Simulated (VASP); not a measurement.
# TiS2 in VASP: single point with PBEsol

Aim: the single point of TiS2 with PBEsol.

Program: VASP 6.6.1. These are calculated values, not measurements. Logs are shortened: lines on timing, memory, paths and dates and some standing lists are left out, and cuts for length are marked.

## (1) The cell of the first run

The cell holds a slab with vacuum, 3 atoms: a = 3.355 Å, b = 3.355 Å, c = 24.420 Å, α = 90.00°, β = 90.00°, γ = 120.00°.

## (2) Single point, PBEsol

INCAR

```
SYSTEM = TiS2
PREC = Accurate
ENCUT = 400
EDIFF = 1E-6
ISMEAR = 0
SIGMA = 0.04
LREAL = .False.
LASPH = .True.
NELM = 120
ALGO = Normal
ISIF = 2
LWAVE = .False.
LCHARG = .False.
LDIPOL = .True.
IDIPOL = 3
DIPOL = 0.5 0.5 0.633
GGA = PS
NBANDS = 19
GGA_COMPAT = .False.
NELMDL = -8
```

KPOINTS

```
regular mesh
0
Gamma
  12 12 1
  0 0 0
```

POSCAR

```
TiS2
1.0
    3.3554765203      0.0000000000      0.0000000000
   -1.6777382602      2.9059279084      0.0000000000
    0.0000000000      0.0000000000     24.4200000000
S Ti
2 1
Direct
    0.3333333333      0.6666666667      0.5744894657
    0.0000000000      0.0000000000      0.6915513049
    0.6666666667      0.3333333333      0.6331041893
```

Potentials or basis: VASP PAW PBE potentials, release 64 (S, Ti_sv).

Command:

```
cat potpaw_PBE.64/S/POTCAR potpaw_PBE.64/Ti_sv/POTCAR > POTCAR
mpirun -np 1 vasp_std > vasp.out
```

OUTCAR:

```text
SYSTEM = TiS2
   PREC = Accurate
   ENCUT = 400
   EDIFF = 1E-6
   ISMEAR = 0
   LREAL = .False.
   LASPH = .True.
   NELM = 120
   ISIF = 2
   GGA = PS
   NELMDL = -8

 ion  position               nearest neighbor table
   1  0.333  0.667  0.574-   3 2.41   3 2.41   3 2.41
   2  0.000  0.000  0.692-   3 2.41   3 2.41   3 2.41
   3  0.667  0.333  0.633-   2 2.41   2 2.41   2 2.41   1 2.41   1 2.41   1 2.41

  LATTYP: Found a hexagonal cell.
 ALAT       =     3.3554765203
 C/A-ratio  =     7.2776548583

  Lattice vectors:

 A1 = (   3.3554765203,   0.0000000000,   0.0000000000)
 A2 = (  -1.6777382602,   2.9059279084,   0.0000000000)
 A3 = (   0.0000000000,   0.0000000000,  24.4200000000)

Analysis of symmetry for initial positions (statically):
=====================================================================
 Subroutine PRICEL returns:
 Original cell was already a primitive cell.

 Routine SETGRP: Setting up the symmetry group for a
 hexagonal supercell.

 Subroutine GETGRP returns: Found  6 space group operations
 (whereof  6 operations were pure point group operations)
 out of a pool of 24 trial point group operations.

The static configuration has the point symmetry C_3v.

Analysis of symmetry for dynamics (positions and initial velocities):
=====================================================================
 Subroutine PRICEL returns:
 Original cell was already a primitive cell.

 Routine SETGRP: Setting up the symmetry group for a
 hexagonal supercell.

 Subroutine GETGRP returns: Found  6 space group operations
 (whereof  6 operations were pure point group operations)
 out of a pool of 24 trial point group operations.

The dynamic configuration has the point symmetry C_3v.

 Subroutine INISYM returns: Found  6 space group operations
 (whereof  6 operations are pure point group operations),
 and found     1 'primitive' translations

----------------------------------------------------------------------------------------

                                     Primitive cell

  volume of cell :     238.1139

  direct lattice vectors                    reciprocal lattice vectors
     3.355476520  0.000000000  0.000000000     0.298020264  0.172062080  0.000000000
    -1.677738260  2.905927908  0.000000000     0.000000000  0.344124160  0.000000000
[... 84 lines left out ...]
   NSW    =      0    number of steps for IOM
   IBRION =     -1    ionic relax: 0-MD 1-quasi-New 2-CG
   NFREE  =      0    steps in history (QN), initial steepest desc. (CG)
   ISIF   =      2    stress and relaxation
   ISYM   =      2    0-nonsym 1-usesym 2-fastsym
   POTIM  = 0.5000    time-step for ionic-motion
   TEBEG  =    0.0;   TEEND  =   0.0 temperature during run
   PSTRESS=    0.0 pullay stress
   NELECT =      24.0000    total number of electrons
   NUPDOWN=      -1.0000    fix difference up-down
   EMIN   =  10.00;   EMAX   =-10.00  energy-range for DOS
   EFERMI =   0.00;   METHOD = LEGACY
   ISMEAR =     0;   SIGMA  =   0.04  broadening in eV -4-tet -1-fermi 0-gaus
   EFERMI_NEDOS =   21; number of points for ismear=-14 and -15
   IALGO  =     38    algorithm
   IMIX   =      4    mixing-type and parameters
     AMIX     =   0.40;   BMIX     =  1.00
     AMIX_MAG =   1.60;   BMIX_MAG =  1.00
  volume/ion in A,a.u.               =      79.37       535.62
  Fermi-wavevector in a.u.,A,eV,Ry     =   0.761875  1.439735  7.897548  0.580453
  Thomas-Fermi vector in A             =   1.861212
   LORBIT       =      0    0 simple, 1 ext, 2 COOP (PROOUT), +10 PAW based schemes
   GGA     = PS    functional components
   LHFCALC =     F    Hartree Fock is set to
   AEXX    =    0.0000 exact exchange contribution
   IVDW    =     0    specifies the selected vdW correction
   LEPSILON=     F    determine dielectric tensor
   LRPA    =     F    only Hartree local field effects (RPA)
 non-spin polarized calculation
 Gauss-broadening in eV      SIGMA  =   0.04
  energy-cutoff  :      400.00
  volume of cell :      238.11
 maximum number of plane-waves:      4423
 NGX is ok and might be reduce to    24
   NGX = 11   NGY = 11   NGZ = 79

 dipolmoment           0.000000      0.000000      0.000398 electrons x Angstroem

 number of electron      24.0000010 magnetization

 dipolmoment           0.000000      0.000000     -0.000574 electrons x Angstroem

 Free energy of the ion-electron system (eV)
  ---------------------------------------------------
  ext. energy  EPLUGINS =         0.00000000
  ---------------------------------------------------
  free energy    TOTEN  =       -21.06893444 eV

  energy without entropy =      -21.06819800  energy(sigma->0) =      -21.06856622

 E-fermi :  -3.0762     XC(G=0):  -2.8510

 val. band max:       -3.0798926704   @ k =   0.5000  -0.0000   0.0000
 cond. band min:      -3.0315124315   @ k =   0.4167   0.0000   0.0000
 fundamental gap:      0.0483802388
 Fermi energy:        -3.0761723635

 k-point     1 :       0.0000    0.0000    0.0000
  band No.  band energies     occupation
      1     -60.3966      2.00000
      2     -36.7496      2.00000
      3     -36.6851      2.00000
      4     -36.6851      2.00000
      5     -16.7309      2.00000
      6     -15.4949      2.00000
[... 395 lines left out ...]
      6     -14.8862      2.00000
[... 11 lines left out ...]
     18       4.5849      0.00000
     19       5.2483      0.00000

------------------------ aborting loop because EDIFF is reached ----------------------------------------

 vacuum level on the upper side and lower side of the slab       (xc-potential included)        -0.013        -0.003

  FORCE on cell =-STRESS in cart. coord.  units (eV):
  Direction    XX          YY          ZZ          XY          YZ          ZX
  --------------------------------------------------------------------------------------
  -------------------------------------------------------------------------------------
  Total       -0.2303851     -0.2303851     -0.3160398      0.0000000      0.0000000      0.0000000
  in kB       -1.5501733     -1.5501733     -2.1265113      0.0000000      0.0000000      0.0000000
  external PRESSURE =      -1.7422860 kB  Pullay stress =       0.0000000 kB

 VOLUME and BASIS-vectors are now :
 -----------------------------------------------------------------------------
  energy-cutoff  :      400.00
  volume of cell :      238.11
      direct lattice vectors                 reciprocal lattice vectors
     3.355476520  0.000000000  0.000000000     0.298020264  0.172062080  0.000000000
    -1.677738260  2.905927908  0.000000000     0.000000000  0.344124160  0.000000000
     0.000000000  0.000000000 24.420000000     0.000000000  0.000000000  0.040950041

 POSITION                                       TOTAL-FORCE (eV/Angst)
 -----------------------------------------------------------------------------------
     -0.00000      1.93729     14.02903         0.000000     -0.000000      0.093537
      0.00000      0.00000     16.88768        -0.000000     -0.000000     -0.062690
      1.67774      0.96864     15.46040        -0.000000      0.000000     -0.030847
 -----------------------------------------------------------------------------------
    total drift:                               -0.000000      0.000000     -0.000679

  FREE ENERGIE OF THE ION-ELECTRON SYSTEM (eV)
  ---------------------------------------------------
  free  energy   TOTEN  =       -21.0689344377 eV

  energy  without entropy=      -21.0681979981  energy(sigma->0) =      -21.06856622

 vacuum level on the upper side and lower side of the slab         2.662         2.672
```

OSZICAR:

```text
N       E                     dE             d eps       ncg     rms          rms(c)
DAV:   1     0.158161291674E+03    0.15816E+03   -0.10054E+04   882   0.823E+02
DAV:   2    -0.137438415104E+01   -0.15954E+03   -0.15652E+03   957   0.233E+02
DAV:   3    -0.236145291207E+02   -0.22240E+02   -0.22080E+02  1186   0.782E+01
DAV:   4    -0.246568200048E+02   -0.10423E+01   -0.10395E+01   979   0.164E+01
[... 18 lines left out ...]
DAV:  23    -0.210688789845E+02   -0.35899E-04   -0.15637E-06   747   0.714E-03    0.703E-03
DAV:  24    -0.210689142395E+02   -0.35255E-04   -0.30763E-06   752   0.104E-02    0.390E-03
DAV:  25    -0.210689272227E+02   -0.12983E-04   -0.79862E-07   683   0.617E-03    0.201E-03
DAV:  26    -0.210689339250E+02   -0.67023E-05   -0.34257E-07   648   0.364E-03    0.116E-03
DAV:  27    -0.210689344377E+02   -0.51270E-06   -0.23931E-08   523   0.130E-03
   1 F= -.21068934E+02 E0= -.21068566E+02  d E =-.736440E-03
```

stdout:

```text
POSCAR found type information on POSCAR S Ti
 POSCAR found :  2 types and       3 ions
 scaLAPACK will be used
 -----------------------------------------------------------------------------
|                                                                             |
|                                                                             |
|     You enforced a specific xc type in the INCAR file but a different       |
|     I HOPE YOU KNOW WHAT YOU ARE DOING!                                     |
|                                                                             |
 -----------------------------------------------------------------------------

 LDA part: xc-table for (Slater+PW92), standard interpolation
 POSCAR, INCAR and KPOINTS ok, starting setup
 FFT: planning ... GRIDC
 FFT: planning ... GRID_SOFT
 FFT: planning ... GRID
 WAVECAR not read
 entering main loop
```

It took 2.8 min on 1 thread of Intel Xeon 8481C, shared host; peak memory 0.3 GiB.

What came out:

| Property | Result |
| --- | --- |
| Free energy | -21.0689 eV |
| Largest force | 0.094 eV/Å |
| Band gap on the k mesh | zero (bands 12 and 13 overlap by 0.17 eV) |

Forces on the atoms (eV/Å):
```
S    0.000  0.000  0.094
S    0.000  0.000 -0.063
Ti   0.000  0.000 -0.031
```

Caveat: the PAW data sets were made with another functional, which shifts forces and pressure a little.

The gap in the log of VASP goes by the Fermi energy; the results here count the filled bands.